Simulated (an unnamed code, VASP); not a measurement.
**Sn: VASP beside the unnamed code**

File POSCAR:

```
Sn
1.0
   -2.9293956015      2.9293956015      1.6072172069
    2.9293956015     -2.9293956015      1.6072172069
    2.9293956015      2.9293956015     -1.6072172069
Sn
2
Direct
    0.7500000000      0.2500000000      0.5000000000
    0.0000000000      0.0000000000      0.0000000000
```

INCAR.step1

```
PREC = Accurate
ENCUT = 550
ISMEAR = -4
SIGMA = 0.1
LREAL = F
LASPH = T
NELM = 120
NBANDS = 21
GGA = PE
ALGO = Normal
EDIFF = 1E-5
LWAVE = T
LCHARG = F
GGA_COMPAT = F
```

Contents of INCAR.step2:

```
PREC = Accurate
ENCUT = 550
EDIFF = 1E-6
ISMEAR = -4
SIGMA = 0.1
LREAL = F
LASPH = T
NELM = 120
ALGO = Normal
ISIF = 2
LWAVE = F
LCHARG = F
METAGGA = R2SCAN
LMIXTAU = T
NBANDS = 21
ISTART = 1
GGA_COMPAT = F
```

Contents of KPOINTS:

```
Automatic mesh
0
Gamma
  14 14 14
```

Input for the unnamed code:

```yaml
crystal:
  lattice:
    - [-2.9293956015, 2.9293956015, 1.6072172069]
    - [2.9293956015, -2.9293956015, 1.6072172069]
    - [2.9293956015, 2.9293956015, -1.6072172069]
  atoms:
    - { symbol: Sn, position: [0.75, 0.25, 0.5] }
    - { symbol: Sn, position: [0.0, 0.0, 0.0] }
basis:
  ecutwfc: 500
kpoints:
  mp_grid: { grid: [14, 14, 14] }
hamiltonian:
  xc: r2scan
scf:
  occupations: { method: tetrahedron_uncorrected }
  mixing: { algorithm: broyden, beta: 0.2, ndim: 2 }
output:
  forces: true
  eigenvalues: true
  stress: true
```

Alike in both runs: task single point; functional r2SCAN; k mesh 14 × 14 × 14; no spin polarisation.

```csv
,VASP,unnamed code
version,VASP 6.6.1,unnamed code
potentials or method,"VASP PAW PBE potentials, release 64 (Sn_d)","scalar-relativistic, plane waves, PAW"
plane-wave cutoff (eV),550,500
occupations,tetrahedron,tetrahedron-uncorrected
valence electrons in the cell,28,28
```

VASP gave:

```
gap on the k mesh at the Fermi level (eV)                     : none
pressure (GPa)                                                : 0.2
traceless stress, the component that is largest in VASP (GPa) : -0.25
```

Which values does the unnamed code return?

gap on the k mesh at the Fermi level (eV): none; pressure (GPa): 0.2; traceless stress, the component that is largest in VASP (GPa): -0.26.

VASP's potentials were made for PBE, not for r2SCAN. A gap of «none» marks a metal or a gap that the smearing closes. The unnamed code's warnings: band table not solved further.

Cost of the runs:

- unnamed code: 47 s of wall time on 1 thread of an Arm Neoverse V1, started by `dft run input.yaml --threads 1 --pin off --max-ram 2560MiB --backend cpu --events-out ev --progress --plain --runs-dir out`.

Each run was timed once on a shared host, so it is rough. A time includes anything else that the run computed. The unnamed code was a development build. These times show the scale of the cost.
